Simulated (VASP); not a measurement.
Wanted: the native input for a VASP 6.6.1 run.

| Property | Result |
| --- | --- |
| Task | single point |
| Functional | HSE06 |
| Potentials or basis | VASP PAW PBE potentials, release 64 (Na_pv, F) |
| Cutoff | 520 eV |
| k mesh | 6 × 6 × 6 |
| Occupations | gaussian, width 0.01 eV |
| Spin | no spin polarisation |
| Dipole correction | no |
| Grid for exact exchange (PRECFOCK) | Normal |
| Further INCAR settings | ALGO = Normal; EDIFF = 1e-07; NBANDS = 14 |
| Share of exact exchange | 0.25 |
| Screening parameter | 0.2079 1/Å |

NaF:

```xyz
2
Lattice="2.6728 0.0000 0.0000 0.0000 2.7935 0.0000 0.0000 0.0000 2.7935" Properties=species:S:1:pos:R:3 pbc="T T T"
Na    0.0000    0.0000    0.0000
F     1.3364    1.3967    1.3967
```

This cell differs from its parent crystal: uniaxial x strain -4.3%.

These files were run (other wordings do the same):

POSCAR

```
NaF
1.0
    2.6728066571      0.0000000000      0.0000000000
    0.0000000000      2.7934852186      0.0000000000
    0.0000000000      0.0000000000      2.7934852186
Na F
1 1
Direct
    0.0000000000      0.0000000000      0.0000000000
    0.5000000000      0.5000000000      0.5000000000
```

INCAR.step1

```
SYSTEM = NaF
ALGO = Normal ; EDIFF = 1E-5
ENCUT = 520 ; GGA = PE
ISIF = 2 ; ISMEAR = 0
LASPH = .True. ; LCHARG = .False.
LREAL = .False. ; LWAVE = .True.
NBANDS = 14 ; NELM = 60
PREC = Accurate ; SIGMA = 0.01
```

INCAR.step2

```
SYSTEM = NaF
ALGO = Normal ; EDIFF = 1E-7
ENCUT = 520 ; GGA = PE
HFSCREEN = 0.2079 ; ISIF = 2
ISMEAR = 0 ; ISTART = 1
LASPH = .True. ; LCHARG = .False.
LHFCALC = .True. ; LREAL = .False.
LWAVE = .False. ; NBANDS = 14
NELM = 60 ; PREC = Accurate
PRECFOCK = Normal ; SIGMA = 0.01
```

KPOINTS

```
k-points
0
Gamma
  6 6 6
  0 0 0
```

Potentials or basis: VASP PAW PBE potentials, release 64 (Na_pv, F).

Command:

```sh
$ cat potpaw_PBE.64/Na_pv/POTCAR potpaw_PBE.64/F/POTCAR > POTCAR
$ cp INCAR.step1 INCAR
$ mpirun -np 1 vasp_std > vasp.out
$ cp INCAR.step2 INCAR
$ mpirun -np 1 vasp_std > vasp.out
```

It gave:

```
Pressure               : 5.0 GPa
Band gap on the k mesh : 8.43 eV (least direct gap 8.74 eV)
```

Caveat: the cell differs from its parent crystal (uniaxial x strain -4.3%); the stress differs along the axes, from 2 to 10 GPa; the structure was generated, so it needn't be the stable form of NaF; the PAW data sets were made with another functional, which shifts forces and pressure a little.

Run time: 10 min on 1 thread of Intel(R) Xeon(R) Platinum 8488C (Sapphire Rapids), with other jobs on the host, peak memory 0.24 GiB.
